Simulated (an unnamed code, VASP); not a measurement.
# Two plane-wave programs on MgO

INCAR

```
PREC = Accurate
ENCUT = 520
EDIFF = 1E-6
ISMEAR = 0
SIGMA = 0.02
LREAL = F
LASPH = T
NELM = 120
ALGO = Normal
ISIF = 2
LWAVE = F
LCHARG = F
LDIPOL = T
IDIPOL = 3
DIPOL = 0.5 0.5 0.500
GGA = CA
NBANDS = 11
GGA_COMPAT = F
NELMDL = -8
```

The input KPOINTS:

```
Automatic mesh
0
Gamma
  9 9 1
```

Contents of POSCAR:

```
MgO
1.0
    3.1660000000      0.0000000000      0.0000000000
   -1.5830000000      2.7418364284      0.0000000000
    0.0000000000      0.0000000000     28.0000000000
Mg O
1 1
Direct
    0.3333333333      0.6666666667      0.5153035714
    0.6666666667      0.3333333333      0.4846964286
```

Input for the unnamed code:

```yaml
crystal:
  lattice:
    - [3.166, 0.0, 0.0]
    - [-1.583, 2.7418364284, 0.0]
    - [0.0, 0.0, 28.0]
  atoms:
    - { symbol: Mg, position: [0.3333333333, 0.6666666667, 0.5153035714] }
    - { symbol: O, position: [0.6666666667, 0.3333333333, 0.4846964286] }
  periodic: [true, true, false]
basis:
  ecutwfc: 420
kpoints:
  mp_grid: { grid: [9, 9, 1] }
hamiltonian:
  xc: lda
scf:
  occupations: { method: gaussian, width: 0.02 }
output:
  forces: true
  stress: true
  eigenvalues: true
```

Alike in both runs: task single point; functional LDA; k mesh 9 × 9 × 1; occupations gaussian, width 0.02 eV; no spin polarisation.

|  | VASP | unnamed code |
| --- | --- | --- |
| version | VASP 6.6.1 | unnamed code |
| potentials or method | VASP PAW LDA potentials, release 64 (Mg, O), cutoff 520 eV | scalar-relativistic, plane waves, PAW |
| valence electrons in the cell | 8 | 16 |

The unnamed code gave:

- gap on the k mesh at the Fermi level (eV): 0.39
- least direct gap on the mesh (eV): 0.39
- rms of the force components (eV/Å): 2.430

Problem. What did VASP give for the same quantities?

Solution. gap on the k mesh at the Fermi level (eV): 0.37; least direct gap on the mesh (eV): 0.37; rms of the force components (eV/Å): 2.446.

LDA's correlation is that of Perdew and Zunger in VASP and of Perdew and Wang (1992) in the unnamed code. Atom by atom the forces differ by 0.016 eV/Å (rms over components). VASP's potentials hold 8 valence electrons a cell and the unnamed code's 16, so a difference there can come from the potentials and not from the codes.

Run times:

|  | unnamed code | VASP |
| --- | --- | --- |
| wall time | 0.69 s | not given |
| run on | 4 threads | 1 core |
| processor | Intel Xeon 6975P-C (Granite Rapids) | Intel Xeon Platinum 8175M (Skylake/Cascade Lake) |
| launch command | `dft run input.yaml --threads 4 --pin off --max-ram 12288MiB --backend cpu --events-out ev --progress --plain --runs-dir out` | `mpirun -np 1 vasp_std > vasp.out` |

Each run was timed once on a shared host, so it is rough. A run may also have computed things that aren't shown. The unnamed code was a development build.
